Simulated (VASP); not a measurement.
Wanted: the native input for a VASP 6.6.1 run.

| Quantity | Value |
| --- | --- |
| Task | single point |
| Functional | PBE |
| Potentials or basis | VASP PAW PBE potentials, release 64 (Y_sv, N) |
| Cutoff | 600 eV |
| k mesh | 15 × 15 × 15 |
| Occupations | fermi-dirac, width 0.05 eV |
| Spin | no spin polarisation |
| Dipole correction | no |
| Further INCAR settings | ALGO = Normal; EDIFF = 1e-06; NBANDS = 15 |

The structure of YN (zincblende type) lies in POSCAR:

```
YN
1.0
    0.0000000000      2.1939223057      2.1939223057
    2.1939223057      0.0000000000      2.1939223057
    2.1939223057      2.1939223057      0.0000000000
Y N
1 1
Direct
    0.0000000000      0.0000000000      0.0000000000
    0.2500000000      0.2500000000      0.2500000000
```

One way to write it, as run:

INCAR

```
PREC = Accurate
ENCUT = 600
EDIFF = 1E-6
ISMEAR = -1
SIGMA = 0.05
LREAL = F
LASPH = T
NELM = 120
ALGO = Normal
ISIF = 2
LWAVE = F
LCHARG = T
GGA = PE
LELF = T
LVHAR = T
NBANDS = 15
GGA_COMPAT = F
```

KPOINTS

```
Automatic mesh
0
Gamma
  15 15 15
```

Potentials or basis: VASP PAW PBE potentials, release 64 (Y_sv, N).

The run is started by

```console
$ cat potpaw_PBE.64/Y_sv/POTCAR potpaw_PBE.64/N/POTCAR > POTCAR
$ mpirun -np 1 vasp_std > vasp.out
```

Results of the run:

```json
{
 "Pressure": "169.0 GPa",
 "Band gap on the k mesh": "2.08 eV, indirect (least direct gap 2.74 eV)"
}
```

It took 38 s on 1 thread of AMD EPYC 9R45 96-Core Processor (Zen 5) (shared host), peak memory 0.19 GiB.
